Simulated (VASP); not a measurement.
# H16SO10 in VASP: a series of runs

The runs below take H16SO10 through single point, with PBEsol.

Everything below comes from runs of VASP 6.6.1. Logs are shortened: lines on timing, memory, paths and dates and some standing lists are left out, and cuts for length are marked.

### 1 The cell of the first run

The cell holds a disordered packing, 27 atoms: a = 7.016 Å, b = 7.016 Å, c = 7.016 Å, α = 90.00°, β = 90.00°, γ = 90.00°.

### 2 Single point, PBEsol

Contents of INCAR:

```
SYSTEM = H16SO10
ALGO = Normal ; EDIFF = 1E-6
ENCUT = 520 ; GGA = PS
GGA_COMPAT = .False. ; ISIF = 2
ISMEAR = -1 ; LASPH = .True.
LCHARG = .False. ; LREAL = .False.
LWAVE = .False. ; NBANDS = 60
NELM = 120 ; PREC = Accurate
SIGMA = 0.05
```

Contents of KPOINTS:

```
k-points
0
Gamma
  1 1 1
  0 0 0
```

Contents of POSCAR:

```
H16SO10
1.0
    7.0162890000      0.0000000000      0.0000000000
    0.0000000000      7.0162890000      0.0000000000
    0.0000000000      0.0000000000      7.0162890000
O H S
10 16 1
Direct
    0.3794028439      0.5905686040      0.0025512062
    0.8427674516      0.9307769392      0.0136396890
    0.5011338615      0.9501746579      0.1985807597
    0.4721869353      1.0255848925      0.7822938878
    0.6035811809      0.2558760051      1.0608314452
    0.0898053088      0.4586327616      0.7420731957
    0.7416028616      0.6359487188      0.7134825832
    0.4137372335      0.6773666250      0.5018749940
    0.2747463795      0.3196989178      0.3581665464
    0.0792726753      0.0259966487      0.3896504263
    0.2473672336      0.5529988859     -0.0546870290
    0.3607320052      0.5744204664      0.1482407580
    0.9036258341      0.9217408234      0.1328195005
    0.8067370087      1.0507263883     -0.0255263146
    0.6014575511      1.0614585574      0.1554097900
    0.4705621447      0.8800948764      0.0863134344
    0.4737262105      0.8861094519      0.7724453768
    0.3526080525      1.0740008001      0.7301580650
    0.5185647284      0.3753693726      1.0602898484
    0.5302803234      0.1713298868      0.9818580734
    0.1687074178      0.5201610139      0.6623444388
   -0.0616280202      0.4931381817      0.7521497475
    0.6165510001      0.5895424205      0.7631812202
    0.7727161752      0.7475889320      0.8084758196
    0.3235186008      0.5719547755      0.4472449752
    0.5077898017      0.7392654436      0.4311253428
    0.1982957087      0.1498940537      0.2692448957
```

Potentials or basis: VASP PAW PBE potentials, release 64 (O, H, S).

The run is started by

```console
$ cat potpaw_PBE.64/O/POTCAR potpaw_PBE.64/H/POTCAR potpaw_PBE.64/S/POTCAR > POTCAR
$ mpirun -np 1 vasp_gam > vasp.out
```

OUTCAR:

```text
SYSTEM = H16SO10
   EDIFF = 1E-6
   ENCUT = 520
   GGA = PS
   ISIF = 2
   ISMEAR = -1
   LASPH = .True.
   LREAL = .False.
   NELM = 120
   PREC = Accurate

 ion  position               nearest neighbor table
   1  0.379  0.591  0.003-  12 1.04  11 1.04
   2  0.843  0.931  0.014-  14 0.92  13 0.94
   3  0.501  0.950  0.199-  16 0.95  15 1.09
   4  0.472  0.026  0.782-  18 0.98  17 0.98
   5  0.604  0.256  0.061-  20 0.96  19 1.03
   6  0.090  0.459  0.742-  21 0.90  22 1.09
   7  0.742  0.636  0.713-  23 1.00  24 1.05
   8  0.414  0.677  0.502-  26 0.93  25 1.05
   9  0.275  0.320  0.358-  27 1.45
  10  0.079  0.026  0.390-  27 1.47
  11  0.247  0.553  0.945-   1 1.04
  12  0.361  0.574  0.148-   1 1.04
  13  0.904  0.922  0.133-   2 0.94
  14  0.807  0.051  0.974-   2 0.92
[... 10 lines left out ...]
  25  0.324  0.572  0.447-   8 1.05
  26  0.508  0.739  0.431-   8 0.93
  27  0.198  0.150  0.269-   9 1.45  10 1.47

  LATTYP: Found a simple cubic cell.
 ALAT       =     7.0162890000

  Lattice vectors:

 A1 = (   7.0162890000,   0.0000000000,   0.0000000000)
 A2 = (   0.0000000000,   7.0162890000,   0.0000000000)
 A3 = (   0.0000000000,   0.0000000000,   7.0162890000)

Analysis of symmetry for initial positions (statically):
=====================================================================
 Subroutine PRICEL returns:
 Original cell was already a primitive cell.

 Routine SETGRP: Setting up the symmetry group for a
 simple cubic supercell.

 Subroutine GETGRP returns: Found  1 space group operations
 (whereof  1 operations were pure point group operations)
 out of a pool of 48 trial point group operations.

The static configuration has the point symmetry C_1 .

Analysis of symmetry for dynamics (positions and initial velocities):
=====================================================================
 Subroutine PRICEL returns:
 Original cell was already a primitive cell.

 Routine SETGRP: Setting up the symmetry group for a
 simple cubic supercell.

 Subroutine GETGRP returns: Found  1 space group operations
 (whereof  1 operations were pure point group operations)
 out of a pool of 48 trial point group operations.

The dynamic configuration has the point symmetry C_1 .

 Subroutine INISYM returns: Found  1 space group operations
 (whereof  1 operations are pure point group operations),
 and found     1 'primitive' translations

----------------------------------------------------------------------------------------

                                     Primitive cell

  volume of cell :     345.4001

  direct lattice vectors                    reciprocal lattice vectors
     7.016289000  0.000000000  0.000000000     0.142525486  0.000000000  0.000000000
     0.000000000  7.016289000  0.000000000     0.000000000  0.142525486  0.000000000
     0.000000000  0.000000000  7.016289000     0.000000000  0.000000000  0.142525486

  length of vectors
     7.016289000  7.016289000  7.016289000     0.142525486  0.142525486  0.142525486

  position of ions in fractional coordinates (direct lattice)
     0.379402844  0.590568604  0.002551206
     0.842767452  0.930776939  0.013639689
     0.501133862  0.950174658  0.198580760
     0.472186935  0.025584892  0.782293888
     0.603581181  0.255876005  0.060831445
     0.089805309  0.458632762  0.742073196
[... 19 lines left out ...]
     0.507789802  0.739265444  0.431125343
     0.198295709  0.149894054  0.269244896

  ion indices of the primitive-cell ions
   primitive index   ion index
                 1           1
                 2           2
                 3           3
                 4           4
                 5           5
                 6           6
[... 19 lines left out ...]
                26          26
                27          27

----------------------------------------------------------------------------------------

 KPOINTS: k-points

Automatic generation of k-mesh.
 Grid dimensions read from file:
 generate k-points for:    1    1    1

 Generating k-lattice:

  Cartesian coordinates                     Fractional coordinates (reciprocal lattice)
     0.142525486  0.000000000  0.000000000     1.000000000  0.000000000  0.000000000
     0.000000000  0.142525486  0.000000000     0.000000000  1.000000000  0.000000000
     0.000000000  0.000000000  0.142525486     0.000000000  0.000000000  1.000000000

  Length of vectors
     0.142525486  0.142525486  0.142525486

  Shift w.r.t. Gamma in fractional coordinates (k-lattice)
     0.000000000  0.000000000  0.000000000

 Subroutine IBZKPT returns following result:
 ===========================================

 Found      1 irreducible k-points:

 Following reciprocal coordinates:
            Coordinates               Weight
  0.000000  0.000000  0.000000      1.000000
   k-points           NKPTS =      1   k-points in BZ     NKDIM =      1   number of bands    NBANDS=     60
   number of dos      NEDOS =    301   number of ions     NIONS =     27
   total plane-waves  NPLWV = 157464
   dimension x,y,z NGX =    54 NGY =   54 NGZ =   54
   dimension x,y,z NGXF=   108 NGYF=  108 NGZF=  108
   ions per type =              10  16   1
   NGX,Y,Z   is equivalent  to a cutoff of  12.79, 12.79, 12.79 a.u.
   NGXF,Y,Z  is equivalent  to a cutoff of  25.59, 25.59, 25.59 a.u.
 SYSTEM =  H16SO10
   PREC   = accura    normal or accurate (medium, high low for compatibility)
   ISTART =      0    job   : 0-new  1-cont  2-samecut
   ICHARG =      2    charge: 1-file 2-atom 10-const
   ISPIN  =      1    spin polarized calculation?
   LNONCOLLINEAR =      F non collinear calculations
   LSORBIT =      F    spin-orbit coupling
   LASPH  =      T    aspherical Exc in radial PAW
   ENCUT  =  520.0 eV  38.22 Ry    6.18 a.u.  13.05 13.05 13.05*2*pi/ulx,y,z
   NELM   =    120;   NELMIN=  2; NELMDL= -5     # of ELM steps
   EDIFF  = 0.1E-05   stopping-criterion for ELM
   LREAL  =      F    real-space projection
[... 7 lines left out ...]
   TEBEG  =    0.0;   TEEND  =   0.0 temperature during run
   PSTRESS=    0.0 pullay stress
   NELECT =      82.0000    total number of electrons
   NUPDOWN=      -1.0000    fix difference up-down
   EMIN   =  10.00;   EMAX   =-10.00  energy-range for DOS
   EFERMI =   0.00;   METHOD = LEGACY
   ISMEAR =    -1;   SIGMA  =   0.05  broadening in eV -4-tet -1-fermi 0-gaus
   EFERMI_NEDOS =   21; number of points for ismear=-14 and -15
   IALGO  =     38    algorithm
   IMIX   =      4    mixing-type and parameters
     AMIX     =   0.40;   BMIX     =  1.00
     AMIX_MAG =   1.60;   BMIX_MAG =  1.00
  volume/ion in A,a.u.               =      12.79        86.33
  Fermi-wavevector in a.u.,A,eV,Ry     =   1.013690  1.915597 13.980913  1.027568
  Thomas-Fermi vector in A             =   2.146874
   LORBIT       =      0    0 simple, 1 ext, 2 COOP (PROOUT), +10 PAW based schemes
   GGA     = PS    functional components
   LHFCALC =     F    Hartree Fock is set to
   AEXX    =    0.0000 exact exchange contribution
   IVDW    =     0    specifies the selected vdW correction
   LEPSILON=     F    determine dielectric tensor
   LRPA    =     F    only Hartree local field effects (RPA)
 non-spin polarized calculation
  energy-cutoff  :      520.00
  volume of cell :      345.40
 maximum number of plane-waves:      4658
 NGX is ok and might be reduce to    54

 number of electron      82.0000002 magnetization

 Free energy of the ion-electron system (eV)
  ---------------------------------------------------
  ext. energy  EPLUGINS =         0.00000000
  ---------------------------------------------------
  free energy    TOTEN  =      -133.31475792 eV

  energy without entropy =     -133.31475792  energy(sigma->0) =     -133.31475792

 E-fermi :  -2.3245     XC(G=0):  -6.3515

 val. band max:       -3.5572104152   @ k =   0.0000   0.0000   0.0000
 cond. band min:      -0.7556916674   @ k =   0.0000   0.0000   0.0000
 fundamental gap:      2.8015187478
 Fermi energy:        -2.3245338495

 k-point     1 :       0.0000    0.0000    0.0000
  band No.  band energies     occupation
      1     -25.3138      2.00000
      2     -22.9664      2.00000
      3     -22.8323      2.00000
      4     -22.5868      2.00000
      5     -22.2802      2.00000
      6     -22.0968      2.00000
[... 45 lines left out ...]
     52       5.6667      0.00000
     53       5.9224      0.00000
 [bands above 53 left out]

------------------------ aborting loop because EDIFF is reached ----------------------------------------

  FORCE on cell =-STRESS in cart. coord.  units (eV):
  Direction    XX          YY          ZZ          XY          YZ          ZX
  --------------------------------------------------------------------------------------
  -------------------------------------------------------------------------------------
  Total       -6.1403005     -1.3339524      2.3322144      0.1138428     -2.6997979     -1.4375313
  in kB      -28.4824798     -6.1876895     10.8182408      0.5280727    -12.5233188     -6.6681520
  external PRESSURE =      -7.9506429 kB  Pullay stress =       0.0000000 kB

 VOLUME and BASIS-vectors are now :
 -----------------------------------------------------------------------------
  energy-cutoff  :      520.00
  volume of cell :      345.40
      direct lattice vectors                 reciprocal lattice vectors
     7.016289000  0.000000000  0.000000000     0.142525486  0.000000000  0.000000000
     0.000000000  7.016289000  0.000000000     0.000000000  0.142525486  0.000000000
     0.000000000  0.000000000  7.016289000     0.000000000  0.000000000  0.142525486

 POSITION                                       TOTAL-FORCE (eV/Angst)
 -----------------------------------------------------------------------------------
      2.66200      4.14360      0.01790        -1.534358     -0.785348      1.824097
      5.91310      6.53060      0.09570         0.092102     -3.621784     -1.555467
      3.51610      6.66670      1.39330         1.310166      1.741924      1.542925
      3.31300      0.17951      5.48880         0.103450      0.138510      0.289764
      4.23490      1.79530      0.42681         0.234079      2.361357      0.349136
      0.63010      3.21790      5.20660        -4.696128     -2.712713      4.737613
[... 19 lines left out ...]
      3.56280      5.18690      3.02490         1.280759      0.678891     -2.121231
      1.39130      1.05170      1.88910        -0.759226     -1.223390     -0.044914
 -----------------------------------------------------------------------------------
    total drift:                               -0.000909      0.000189     -0.000991

  FREE ENERGIE OF THE ION-ELECTRON SYSTEM (eV)
  ---------------------------------------------------
  free  energy   TOTEN  =      -133.3147579185 eV

  energy  without entropy=     -133.3147579185  energy(sigma->0) =     -133.31475792
```

Run time: 44 s. Hardware: 1 thread of Intel Xeon 8481C, shared host; peak memory 0.39 GiB.

What came out:

| Item | Value |
| --- | --- |
| Free energy | -133.3148 eV |
| Pressure | -0.8 GPa |
| Largest force | 7.201 eV/Å |

Forces in eV/Å, atoms in the order of the input:
```
O   -1.534 -0.785  1.824
O    0.092 -3.622 -1.555
O    1.310  1.742  1.543
O    0.103  0.139  0.290
O    0.234  2.361  0.349
O   -4.696 -2.713  4.738
O    0.088  1.350  2.200
O   -3.890 -2.722  1.990
O    0.229  0.452  0.334
O    0.775  0.642 -0.635
H    1.214  0.146  0.144
H    0.125  0.431 -2.139
H    0.687  0.384  1.596
H   -0.423  3.186 -0.487
H   -2.077 -1.658  1.301
H   -0.306 -0.771 -1.137
H   -0.384  0.184 -0.421
H   -0.010 -0.359 -0.132
H    1.027 -0.859 -0.027
H   -0.761 -0.686 -1.731
H    2.062  2.794 -3.275
H    2.683  0.433 -1.063
H    0.664  0.126 -0.463
H   -0.150 -1.619 -1.196
H    2.417  1.968  0.118
H    1.281  0.679 -2.121
S   -0.759 -1.223 -0.045
```

Caveat: the k points lie up to 0.90 Å⁻¹ apart, too coarse for converged energies, forces and pressures; the atoms stand as in a frame of molecular dynamics; the PAW data sets were made with another functional, which shifts forces and pressure a little.

### 3 Single point, PBEsol

Contents of INCAR:

```
SYSTEM = H16SO10
PREC = Accurate
ENCUT = 520
EDIFF = 1E-6
ISMEAR = -1
SIGMA = 0.05
LREAL = .False.
LASPH = .True.
NELM = 120
ALGO = Normal
ISIF = 2
LWAVE = .False.
LCHARG = .False.
GGA = PS
NBANDS = 60
GGA_COMPAT = .False.
```

Contents of KPOINTS:

```
regular mesh
0
Gamma
  1 1 1
  0 0 0
```

Contents of POSCAR:

```
H16SO10
1.0
    7.0162890000      0.0000000000      0.0000000000
    0.0000000000      7.0162890000      0.0000000000
    0.0000000000      0.0000000000      7.0162890000
O H S
10 16 1
Direct
    0.3857309754      0.6556029833     -0.0253837891
    0.8287144386      0.9026566608      0.0657185016
    0.3336236577      0.8947464963      0.2655677382
    0.2577715941      0.9409675115      0.6729910926
    0.6749721968      0.2956406157      1.0191142355
    0.0883087912      0.4226450763      0.9271425393
    0.9642276708      0.7198819775      0.7539455687
    0.4712747722      0.5311354763      0.5765726013
    0.3413912967      0.3093515675      0.2070610261
    0.0736429186      0.1710590884      0.3938976858
    0.4621531411      0.5667953529      0.0436413038
    0.2680476816      0.5896421883     -0.0702793172
    0.8611104816      0.8644170729      0.1975830813
    0.8042143076      1.0409491399      0.0966322795
    0.4595164196      0.9288670977      0.3044629433
    0.3710223453      0.7967744772      0.1327339852
    0.3320986350      0.8734246836      0.7723028513
    0.2814735824      0.8840998425      0.5518871871
    0.5800074655      0.2423360839      1.1051853765
    0.6176484464      0.3875980593      0.9203868313
    0.1035875233      0.3238321569      0.8134784642
   -0.0137394569      0.5119943035      0.8409858830
    1.0663186764      0.8093737302      0.6917046889
    0.8770020733      0.8174406727      0.8135354744
    0.4420855526      0.4071668086      0.5656694016
    0.5448036704      0.5850671202      0.4664859158
    0.1730259401      0.1815632167      0.2101965868
```

Potentials or basis: VASP PAW PBE potentials, release 64 (O, H, S).

The run is started by

```console
$ cat potpaw_PBE.64/O/POTCAR potpaw_PBE.64/H/POTCAR potpaw_PBE.64/S/POTCAR > POTCAR
$ mpirun -np 1 vasp_gam > vasp.out
```

Wall time 55 s (1 thread of Intel Xeon 8481C, shared host); peak memory 0.39 GiB.

The run converged. Its results:

| Quantity | Value |
| --- | --- |
| Free energy | -133.5485 eV |
| Pressure | -1.7 GPa |
| Largest force | 6.163 eV/Å |

Forces on the atoms (eV/Å):
```
O    0.009  2.310  0.071
O   -0.432  1.488  1.795
O    0.032 -1.943 -2.236
O   -0.264  0.550  1.690
O    0.422  1.096 -1.362
O   -1.582 -0.663 -4.455
O   -0.410  1.713 -0.811
O    1.796  5.892  0.203
O   -0.664 -0.769  0.391
O    0.185  0.285 -0.822
H    0.474 -1.140  0.504
H   -0.570 -0.798  0.319
H    0.205 -0.538 -0.672
H    0.080 -0.642 -1.152
H    1.128  0.615  0.429
H   -1.270  0.894  1.349
H   -0.056 -0.065 -0.620
H    0.596 -0.661 -1.364
H   -0.915  0.660 -0.342
H    0.519 -1.704  1.470
H    0.105  1.422  2.366
H    1.940 -0.310  1.874
H   -0.626 -0.979  0.908
H    0.671 -1.149  0.037
H   -0.939 -4.715 -1.230
H   -0.855 -1.289  1.040
S    0.419  0.443  0.618
```

Stress tensor (GPa, compression positive):
```
-0.05  0.46 -0.03
 0.46 -1.14  0.37
-0.03  0.37 -3.94
```

Levels at points of the mesh, in eV from the Fermi level:
```tsv
k point	band 39	band 40	band 41	band 42	band 43	band 44
(0.00, 0.00, 0.00)	-1.81	-1.43	-1.19	2.20	3.06	5.38
```

Caveat: the k points lie up to 0.90 Å⁻¹ apart, too coarse for converged energies, forces and pressures; the PAW data sets were made with another functional, which shifts forces and pressure a little.

(Continued in part 2 of 2.)
